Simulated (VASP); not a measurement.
Set up this calculation in VASP 6.6.1, as the native input.

| Quantity | Value |
| --- | --- |
| Task | relaxation of cell and atoms |
| Functional | PBEsol |
| Potentials or basis | VASP PAW PBE potentials, release 64 (Re) |
| Cutoff | 600 eV |
| k mesh | 19 × 19 × 19 |
| Occupations | fermi-dirac, width 0.1 eV |
| Spin | no spin polarisation |
| Target pressure | 280 GPa |
| Dipole correction | no |
| Further INCAR settings | ALGO = Normal; EDIFF = 1e-07; IBRION = 2; EDIFFG = -0.005; NSW = 60; ISIF = 3 |

The structure of Re lies in POSCAR:

```
Re
1.0
    0.0000000000      1.7295194361      1.7295194361
    1.7295194361      0.0000000000      1.7295194361
    1.7295194361      1.7295194361      0.0000000000
Re
1
Direct
    0.0000000000      0.0000000000      0.0000000000
```

This isn't the form of Re at room conditions, which is hcp.

These files were run (other wordings do the same):

INCAR

```
SYSTEM = Re
PREC = Accurate
ENCUT = 600
EDIFF = 1E-7
ISMEAR = -1
SIGMA = 0.1
LREAL = .False.
LASPH = .True.
NELM = 120
ALGO = Normal
ISIF = 3
LWAVE = .False.
LCHARG = .False.
GGA = PS
IBRION = 2
NSW = 60
EDIFFG = -0.005
PSTRESS = 2800.0
GGA_COMPAT = .False.
NELMIN = 4
```

KPOINTS

```
regular mesh
0
Gamma
  19 19 19
  0 0 0
```

Potentials or basis: VASP PAW PBE potentials, release 64 (Re).

Command:

```console
$ cat potpaw_PBE.64/Re/POTCAR > POTCAR
$ mpirun -np 1 vasp_std > vasp.out
```

Results of the run:

```
Relaxed volume                                             : 10.41 Å³/atom
Relaxed cell                                               : a = 2.451 Å, b = 2.451 Å, c = 2.451 Å, α = 60.00°, β = 60.00°, γ = 60.00°
Space group after relaxing (to 0.1 Å)                      : Fm-3m (No. 225)
Energy change on relaxing (the run minimises the enthalpy) : -107.4 meV/atom
Ionic steps                                                : 4
Pressure after relaxing                                    : 280.0 GPa
Band gap on the k mesh                                     : zero (an odd number of electrons rules out a gap without spin polarisation)
```

Caveat: the cell is relaxed towards a set pressure, so the run minimises the enthalpy, not the energy; the PAW data sets were made with another functional, which shifts forces and pressure a little; spin-orbit coupling is left out, which moves the levels of the heavy elements.

It took 38 s on 1 thread of Intel Xeon 8481C (shared host), peak memory 0.16 GiB.
